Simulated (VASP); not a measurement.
Input of a VASP 6.6.1 run:

INCAR

```
PREC = Accurate
ENCUT = 600
EDIFF = 1E-6
ISMEAR = -1
SIGMA = 0.1
LREAL = False
LASPH = True
NELM = 200
ALGO = Normal
ISIF = 2
LWAVE = False
LCHARG = False
ISPIN = 2
MAGMOM = 6.62 6.62
LORBIT = 11
LMAXMIX = 6
GGA = PE
NBANDS = 30
GGA_COMPAT = False
```

File KPOINTS:

```
regular mesh
0
Gamma
  4 4 3
```

POSCAR

```
Tb
1.0
    3.6200000000      0.0000000000      0.0000000000
   -1.8100000000      3.1350119620      0.0000000000
    0.0000000000      0.0000000000      5.7200000000
Tb
2
Direct
    0.3333333333      0.6666666667      0.2500000000
    0.6666666667      0.3333333333      0.7500000000
```

Potentials or basis: VASP PAW PBE potentials, release 64 (Tb).

Launch:

```sh
$ cat potpaw_PBE.64/Tb/POTCAR > POTCAR
$ mpirun -np 1 vasp_std > vasp.out
```

Q: Estimate the site moments.

A: Tb +5.79 μB.

Q: Estimate the net moment.

A: 12.36 μB per cell.

Q: What does it give for the pressure?

A: 0.7 GPa.

Stress tensor (GPa, compression positive):
```
0.24 0.00 0.00
0.00 0.24 0.00
0.00 0.00 1.57
```

Caveat: the k points lie up to 0.50 Å⁻¹ apart; the magnetic or orbital state may not be the lowest. The state reached can hang on the start; a lower one may exist.

Run time: the PBE single point behind this (2 atoms in its input) took 3.4 min of wall time on one MPI rank of Intel Xeon 8481C. The host was shared with other jobs.
